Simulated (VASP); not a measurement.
Wanted: the native input for a VASP 6.6.1 run.

| Item | Value |
| --- | --- |
| Task | single point |
| Functional | r2SCAN |
| Potentials or basis | VASP PAW PBE potentials, release 64 (N, Sb, In_d) |
| Cutoff | 660 eV |
| k mesh | 6 × 6 × 4 |
| Occupations | fermi-dirac, width 0.02 eV |
| Spin | no spin polarisation |
| Dipole correction | no |
| Further INCAR settings | ALGO = Normal; EDIFF = 1e-06; NBANDS = 26 |

The system is In2SbN.

```
N Sb In
1.0
     3.92272    0.00000    0.00000
    -1.96136    3.39718    0.00000
     0.00000    0.00000    7.17967
N Sb In
1 1 2
Direct
  0.66667 0.33333 0.00055
  0.33333 0.66667 0.47888
  0.66667 0.33333 0.70067
  0.33333 0.66667 0.06990
```

One way to write it, as run:

POSCAR

```
In2SbN
1.0
    3.9227243676      0.0000000000      0.0000000000
   -1.9613621838      3.3971789544      0.0000000000
    0.0000000000      0.0000000000      7.1796704520
N Sb In
1 1 2
Direct
    0.6666666667      0.3333333333      0.0005517348
    0.3333333333      0.6666666667      0.4788778570
    0.6666666667      0.3333333333      0.7006669618
    0.3333333333      0.6666666667      0.0699034464
```

INCAR.step1

```
PREC = Accurate
ENCUT = 660
ISMEAR = -1
SIGMA = 0.02
LREAL = False
LASPH = True
NELM = 120
NBANDS = 26
GGA = PE
ALGO = Normal
EDIFF = 1E-5
LWAVE = True
LCHARG = False
GGA_COMPAT = False
```

INCAR.step2

```
PREC = Accurate
ENCUT = 660
EDIFF = 1E-6
ISMEAR = -1
SIGMA = 0.02
LREAL = False
LASPH = True
NELM = 120
ALGO = Normal
ISIF = 2
LWAVE = False
LCHARG = False
METAGGA = R2SCAN
LMIXTAU = True
NBANDS = 26
ISTART = 1
GGA_COMPAT = False
```

KPOINTS

```
Automatic mesh
0
Gamma
  6 6 4
```

Potentials or basis: VASP PAW PBE potentials, release 64 (N, Sb, In_d).

Run with:

```bash
$ cat potpaw_PBE.64/N/POTCAR potpaw_PBE.64/Sb/POTCAR potpaw_PBE.64/In_d/POTCAR > POTCAR
$ cp INCAR.step1 INCAR
$ mpirun -np 1 vasp_std > vasp.out
$ cp INCAR.step2 INCAR
$ mpirun -np 1 vasp_std > vasp.out
```

It gave:

```json
{"Pressure": "-0.4 GPa", "Largest force": "0.060 eV/Å", "Band gap on the k mesh": "zero (band 18 reaches 7.65 eV, above the bottom of band 19 at 6.71 eV)"}
```

Caveat: the PAW data sets were made with another functional, which shifts forces and pressure a little; spin-orbit coupling is left out, which moves the levels of the heavy elements.

Run time: 5 min on 1 thread of Intel Xeon 6975P-C (shared host), peak memory 0.34 GiB.
